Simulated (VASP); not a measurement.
A run of VASP 6.6.1:

The input INCAR:

```
SYSTEM = HfS2
PREC = Accurate
ENCUT = 400
EDIFF = 1E-6
ISMEAR = 0
SIGMA = 0.02
LREAL = .False.
LASPH = .True.
NELM = 120
ALGO = Normal
ISIF = 2
LWAVE = .False.
LCHARG = .False.
LDIPOL = .True.
IDIPOL = 3
DIPOL = 0.5 0.5 0.500
GGA = PE
NBANDS = 18
GGA_COMPAT = .False.
NELMDL = -8
```

File KPOINTS:

```
regular mesh
0
Gamma
  12 12 1
  0 0 0
```

File POSCAR:

```
HfS2
1.0
    3.6396641790      0.0000000000      0.0000000000
   -1.8198320900      3.1520416410      0.0000000000
    0.0000000000      0.0000000000     25.8078995490
S Hf
2 1
Direct
    0.6666666667      0.3333333333      0.4437391298
    0.3333333333      0.6666666667      0.5562608702
    0.0000000000      0.0000000000      0.5000000000
```

Potentials or basis: VASP PAW PBE potentials, release 64 (S, Hf_pv).

Command:

```console
$ cat potpaw_PBE.64/S/POTCAR potpaw_PBE.64/Hf_pv/POTCAR > POTCAR
$ mpirun -np 1 vasp_std > vasp.out
```

Hardware: 1 thread of Intel(R) Xeon(R) Processor (Emerald Rapids), with other jobs on the host.

Problem. How long does it take, and how much memory?

Solution. Wall time 2.2 min on 1 thread of Intel(R) Xeon(R) Processor (Emerald Rapids), on a shared host, peak memory 0.3 GiB. Counts: scf iterations 25, k points 19.
